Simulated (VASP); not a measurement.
# Fe (P4/nmm) in VASP: a series of runs

Fe is run at these levels: PBE; tasks: single point.

Everything below comes from runs of VASP 6.6.1. Logs are shortened: lines on timing, memory, paths and dates and some standing lists are left out, and cuts for length are marked.

## Step 1: The cell of the first run

Symmetry: P4/nmm, No. 129, tetragonal system. Conventional cell: a = 2.857 Å, b = 2.857 Å, c = 2.857 Å, α = 90.00°, β = 90.00°, γ = 90.00°. Within 3.2 Å of Fe (site symmetry 4mm) lie 14 Fe at 2.44 to 2.86 Å.

## Step 2: Single point, PBE, non-collinear spin, typed start

INCAR reads:

```
PREC     = Accurate       # precision mode
ENCUT    = 600            # plane-wave cutoff, eV
EDIFF    = 1E-6           # SCF threshold, eV
ISMEAR   = -1             # smearing method
SIGMA    = 0.27211386245988 # smearing width, eV
LREAL    = False          # projectors in reciprocal space
LASPH    = True           # aspherical terms in the spheres
NELM     = 200            # most SCF steps
ALGO     = Normal         # electronic algorithm
ISIF     = 2              # what is computed and relaxed
LWAVE    = False          # write WAVECAR
LCHARG   = False          # write CHGCAR
LNONCOLLINEAR= True           # non-collinear magnetism
MAGMOM   = 0 0 2 0.894 0 1.789 # initial moments
LORBIT   = 11             # projections on sites
LMAXMIX  = 4              # l up to which the mixer works
GGA      = PE             # functional
NBANDS   = 28             # bands
GGA_COMPAT= False
```

KPOINTS reads:

```
Automatic mesh
0
Gamma
  2 2 2
```

POSCAR reads:

```
Fe
1.0
    2.8574020000      0.0000000000      0.0000000000
    0.0000000000      2.8574020000      0.0000000000
    0.0000000000      0.0000000000      2.8574020000
Fe
2
Direct
    0.0000000000      0.0000000000      0.0000000000
    0.5200000000      0.5000000000      0.5000000000
```

Potentials or basis: VASP PAW PBE potentials, release 64 (Fe).

Run with:

```
cat potpaw_PBE.64/Fe/POTCAR > POTCAR
mpirun -np 1 vasp_ncl > vasp.out
```

OUTCAR:

```text
PREC = Accurate
   ENCUT = 600
   EDIFF = 1E-6
   ISMEAR = -1
   LREAL = False
   LASPH = True
   NELM = 200
   ISIF = 2
   LNONCOLLINEAR = True
   LORBIT = 11
   GGA = PE

 ion  position               nearest neighbor table
   1  0.000  0.000  0.000-   2 2.44   2 2.44   2 2.44   2 2.44   2 2.51   2 2.51   2 2.51   2 2.51

   2  0.520  0.500  0.500-   1 2.44   1 2.44   1 2.44   1 2.44   1 2.51   1 2.51   1 2.51   1 2.51

  LATTYP: Found a simple cubic cell.
 ALAT       =     2.8574020000

  Lattice vectors:

 A1 = (   2.8574020000,   0.0000000000,   0.0000000000)
 A2 = (   0.0000000000,   2.8574020000,   0.0000000000)
 A3 = (   0.0000000000,   0.0000000000,   2.8574020000)

Analysis of symmetry for initial positions (statically):
=====================================================================
 Subroutine PRICEL returns:
 Original cell was already a primitive cell.

 Routine SETGRP: Setting up the symmetry group for a
 simple cubic supercell.

 Subroutine GETGRP returns: Found 16 space group operations
 (whereof  8 operations were pure point group operations)
 out of a pool of 48 trial point group operations.

The static configuration has the point symmetry C_4v.
 The point group associated with its full space group is D_4h.

Analysis of symmetry for dynamics (positions and initial velocities):
=====================================================================
 Subroutine PRICEL returns:
 Original cell was already a primitive cell.

 Routine SETGRP: Setting up the symmetry group for a
 simple cubic supercell.

 Subroutine GETGRP returns: Found 16 space group operations
 (whereof  8 operations were pure point group operations)
 out of a pool of 48 trial point group operations.

The dynamic configuration has the point symmetry C_4v.
 The point group associated with its full space group is D_4h.

Analysis of structural, dynamic, and magnetic symmetry:
=====================================================================
 Subroutine PRICEL returns:
 Original cell was already a primitive cell.

 Routine SETGRP: Setting up the symmetry group for a
 simple cubic supercell.

 Subroutine GETGRP returns: Found  1 space group operations
 (whereof  1 operations were pure point group operations)
 out of a pool of 48 trial point group operations.

The overall configuration has the point symmetry C_1 .

 Subroutine INISYM returns: Found  1 space group operations
[... 105 lines left out ...]
   GGA     = PE    functional components
   LHFCALC =     F    Hartree Fock is set to
   AEXX    =    0.0000 exact exchange contribution
   IVDW    =     0    specifies the selected vdW correction
   LEPSILON=     F    determine dielectric tensor
   LRPA    =     F    only Hartree local field effects (RPA)
  energy-cutoff  :      600.00
  volume of cell :       23.33
 maximum number of plane-waves:      1608
 NGX is ok and might be reduce to    24

 number of electron      15.9999998 magnetization       0.9709560     -0.0011848      4.1270673

 number of electron      15.9999998 magnetization       0.9272827      0.0008014      3.9315545

 Free energy of the ion-electron system (eV)
  ---------------------------------------------------
  ext. energy  EPLUGINS =         0.00000000
  ---------------------------------------------------
  free energy    TOTEN  =       -14.96086007 eV

  energy without entropy =      -13.99329427  energy(sigma->0) =      -14.47707717

 E-fermi :   5.9865     XC(G=0): -12.9554

 val. band max:        5.9167441504   @ k =   0.5000   0.5000   0.0000
 cond. band min:       5.9928769931   @ k =   0.5000   0.0000   0.0000
 fundamental gap:      0.0761328427
 Fermi energy:         5.9865449277

 k-point     1 :       0.0000    0.0000    0.0000
  band No.  band energies     occupation
      1      -2.8910      1.00000
      2      -2.3708      1.00000
      3       0.9805      1.00000
      4       0.9940      1.00000
      5       2.6341      1.00000
      6       2.6454      1.00000
[... 237 lines left out ...]
     27      14.7810      0.00000
     28      14.7810      0.00000

------------------------ aborting loop because EDIFF is reached ----------------------------------------

  FORCE on cell =-STRESS in cart. coord.  units (eV):
  Direction    XX          YY          ZZ          XY          YZ          ZX
  --------------------------------------------------------------------------------------
  -------------------------------------------------------------------------------------
  Total        1.3090111      1.4013316      1.4010430      0.0000000      0.0000000      0.0000001
  in kB       89.8958969     96.2359762     96.2161608      0.0000023      0.0000007      0.0000064
  external PRESSURE =      94.1160113 kB  Pullay stress =       0.0000000 kB

 VOLUME and BASIS-vectors are now :
 -----------------------------------------------------------------------------
  energy-cutoff  :      600.00
  volume of cell :       23.33
      direct lattice vectors                 reciprocal lattice vectors
     2.857402000  0.000000000  0.000000000     0.349968258  0.000000000  0.000000000
     0.000000000  2.857402000  0.000000000     0.000000000  0.349968258  0.000000000
     0.000000000  0.000000000  2.857402000     0.000000000  0.000000000  0.349968258

 POSITION                                       TOTAL-FORCE (eV/Angst)
 -----------------------------------------------------------------------------------
      0.00000      0.00000      0.00000         0.211360      0.000000     -0.000000
      1.48585      1.42870      1.42870        -0.211360     -0.000000      0.000000
 -----------------------------------------------------------------------------------
    total drift:                               -0.000042      0.000000      0.000000

  FREE ENERGIE OF THE ION-ELECTRON SYSTEM (eV)
  ---------------------------------------------------
  free  energy   TOTEN  =       -14.9608600705 eV

  energy  without entropy=      -13.9932942748  energy(sigma->0) =      -14.47707717

 total charge

# of ion       s       p       d       tot
------------------------------------------
    1        0.473   0.515   6.247   7.235
    2        0.473   0.515   6.247   7.235
--------------------------------------------------
tot          0.946   1.030  12.494  14.469

 magnetization (x)

# of ion       s       p       d       tot
------------------------------------------
    1       -0.012   0.011  -0.503  -0.504
    2        0.015   0.034   1.350   1.400
--------------------------------------------------
tot          0.003   0.045   0.847   0.896

 magnetization (y)

# of ion       s       p       d       tot
------------------------------------------
    1        0.000   0.000   0.000   0.000
    2        0.000   0.000   0.000   0.000
--------------------------------------------------
tot          0.000   0.000   0.001   0.001

 magnetization (z)

# of ion       s       p       d       tot
------------------------------------------
    1        0.011   0.097   2.015   2.123
    2        0.004   0.092   1.578   1.674
--------------------------------------------------
tot          0.015   0.190   3.593   3.797
```

OSZICAR:

```text
N       E                     dE             d eps       ncg     rms          rms(c)
[... 14 lines left out ...]
DAV:  59    -0.149608516112E+02   -0.11069E-04   -0.79172E-07   272   0.162E-02    0.238E-04
DAV:  60    -0.149608563246E+02   -0.47134E-05   -0.46090E-07   256   0.710E-03    0.487E-04
DAV:  61    -0.149608539255E+02    0.23991E-05   -0.93817E-08   224   0.720E-03    0.424E-04
DAV:  62    -0.149608603917E+02   -0.64663E-05   -0.15923E-07   224   0.108E-02    0.264E-04
DAV:  63    -0.149608621833E+02   -0.17916E-05   -0.31154E-08   224   0.279E-03    0.179E-04
DAV:  64    -0.149608603545E+02    0.18288E-05   -0.28800E-08   224   0.478E-03    0.356E-04
DAV:  65    -0.149608600705E+02    0.28407E-06   -0.31341E-09   224   0.677E-04
   1 F= -.14960860E+02 E0= -.14477077E+02  d E =-.967566E+00  mag=     0.9273     0.0008     3.9315
```

It took 73 s on 1 thread of Intel Xeon 8481C, shared host; peak memory 0.2 GiB.

What came out:

| Item | Value |
| --- | --- |
| Free energy | -14.9609 eV |
| Pressure | 9.4 GPa |
| Largest force | 0.211 eV/Å |
| Band gap on the k mesh | zero (bands 16 and 17 overlap by 0.69 eV) |
| Net moment | 4.04 μB per cell |
| Valence electrons inside the program's atomic spheres | Fe 7.24 |

Forces on the atoms (eV/Å):
```
Fe   0.211  0.000  0.000
Fe  -0.211  0.000  0.000
```

Stress tensor (GPa, compression positive):
```
8.99 0.00 0.00
0.00 9.62 0.00
0.00 0.00 9.62
```

Moments on the atoms (μB; x, y, z):
```
Fe  -0.50  0.00  2.12
Fe   1.40  0.00  1.67
```

Caveat: the k points lie up to 1.10 Å⁻¹ apart, too coarse for converged energies and pressures of a metal; so wide a smearing shifts energies and pressures.

## Step 3: Single point, PBE, non-collinear spin, typed start

INCAR reads:

```
SYSTEM = Fe
PREC = Accurate
ENCUT = 600
EDIFF = 1E-6
ISMEAR = -1
SIGMA = 0.27211386245988
LREAL = .False.
LASPH = .True.
NELM = 200
ALGO = Normal
ISIF = 2
LWAVE = .False.
LCHARG = .False.
LNONCOLLINEAR = .True.
MAGMOM = 0 0 2 0.894 0 1.789
LORBIT = 11
LMAXMIX = 4
GGA = PE
NBANDS = 28
GGA_COMPAT = .False.
```

KPOINTS reads:

```
Automatic mesh
0
Gamma
  2 2 2
  0 0 0
```

POSCAR is that of step 2.

Potentials or basis: VASP PAW PBE potentials, release 64 (Fe).

Run with:

```
cat potpaw_PBE.64/Fe/POTCAR > POTCAR
mpirun -np 1 vasp_ncl > vasp.out
```

OUTCAR:

```text
SYSTEM = Fe
   PREC = Accurate
   ENCUT = 600
   EDIFF = 1E-6
   ISMEAR = -1
   LREAL = .False.
   LASPH = .True.
   NELM = 200
   ISIF = 2
   LNONCOLLINEAR = .True.
   LORBIT = 11
   GGA = PE

 ion  position               nearest neighbor table
   1  0.000  0.000  0.000-   2 2.44   2 2.44   2 2.44   2 2.44   2 2.51   2 2.51   2 2.51   2 2.51

   2  0.520  0.500  0.500-   1 2.44   1 2.44   1 2.44   1 2.44   1 2.51   1 2.51   1 2.51   1 2.51

  LATTYP: Found a simple cubic cell.
 ALAT       =     2.8574020000

  Lattice vectors:

 A1 = (   2.8574020000,   0.0000000000,   0.0000000000)
 A2 = (   0.0000000000,   2.8574020000,   0.0000000000)
 A3 = (   0.0000000000,   0.0000000000,   2.8574020000)

Analysis of symmetry for initial positions (statically):
=====================================================================
[... 451 lines left out ...]
    total drift:                               -0.000042      0.000000      0.000000

  FREE ENERGIE OF THE ION-ELECTRON SYSTEM (eV)
  ---------------------------------------------------
  free  energy   TOTEN  =       -14.9608600705 eV

  energy  without entropy=      -13.9932942748  energy(sigma->0) =      -14.47707717

 total charge

# of ion       s       p       d       tot
------------------------------------------
    1        0.473   0.515   6.247   7.235
    2        0.473   0.515   6.247   7.235
--------------------------------------------------
tot          0.946   1.030  12.494  14.469

 magnetization (x)

# of ion       s       p       d       tot
------------------------------------------
    1       -0.012   0.011  -0.503  -0.504
    2        0.015   0.034   1.350   1.400
--------------------------------------------------
tot          0.003   0.045   0.847   0.896

 magnetization (y)

# of ion       s       p       d       tot
------------------------------------------
    1        0.000   0.000   0.000   0.000
    2        0.000   0.000   0.000   0.000
--------------------------------------------------
tot          0.000   0.000   0.001   0.001

 magnetization (z)

# of ion       s       p       d       tot
------------------------------------------
    1        0.011   0.097   2.015   2.123
    2        0.004   0.092   1.578   1.674
--------------------------------------------------
tot          0.015   0.190   3.593   3.797
```

stdout:

```text
POSCAR found type information on POSCAR Fe
 POSCAR found :  1 types and       2 ions
 scaLAPACK will be used
 LDA part: xc-table for (Slater+PW92), standard interpolation
 POSCAR, INCAR and KPOINTS ok, starting setup
 FFT: planning ... GRIDC
 FFT: planning ... GRID_SOFT
 FFT: planning ... GRID
 WAVECAR not read
 entering main loop
```

Wall time 90 s (1 thread of Intel Xeon 8481C, shared host); peak memory 0.2 GiB.

What came out:

| Quantity | Value |
| --- | --- |
| Free energy | -14.9609 eV |
| Pressure | 9.4 GPa |
| Largest force | 0.211 eV/Å |
| Band gap on the k mesh | zero (bands 16 and 17 overlap by 0.69 eV) |
| Net moment | 4.04 μB per cell |
| Valence electrons inside the program's atomic spheres | Fe 7.24 |

Forces in eV/Å, atoms in the order of the input:
```
Fe   0.211  0.000  0.000
Fe  -0.211  0.000  0.000
```

Stress tensor (GPa, compression positive):
```
8.99 0.00 0.00
0.00 9.62 0.00
0.00 0.00 9.62
```

Levels at points of the mesh, in eV from the Fermi level:
| k point | band 13 | band 14 | band 15 | band 16 | band 17 | band 18 |
| --- | --- | --- | --- | --- | --- | --- |
| (0.00, 0.00, 0.00) | -0.98 | -0.98 | 0.19 | 0.19 | 0.21 | 1.20 |
| (0.50, 0.00, 0.00) | -1.16 | -0.79 | -0.35 | -0.35 | -0.33 | -0.33 |
| (0.00, 0.50, 0.00) | -1.03 | -1.03 | -0.36 | -0.36 | -0.28 | -0.28 |
| (0.00, 0.00, 0.50) | -1.03 | -1.03 | -0.36 | -0.36 | -0.28 | -0.28 |
| (0.50, 0.50, 0.00) | -0.07 | -0.07 | 0.36 | 0.36 | 0.38 | 0.38 |
| (0.00, 0.50, 0.50) | -0.09 | -0.09 | 0.34 | 0.34 | 0.41 | 0.41 |
| (0.50, 0.00, 0.50) | -0.07 | -0.07 | 0.36 | 0.36 | 0.38 | 0.38 |
| (0.50, 0.50, 0.50) | -1.10 | -1.10 | -1.09 | -1.09 | 1.61 | 1.61 |

Moments on the atoms (μB; x, y, z):
```
Fe  -0.50  0.00  2.12
Fe   1.40  0.00  1.67
```

Caveat: the k points lie up to 1.10 Å⁻¹ apart, too coarse for converged energies and pressures of a metal; so wide a smearing shifts energies and pressures.

The gap in the log of VASP goes by the Fermi energy; the results here count the filled bands.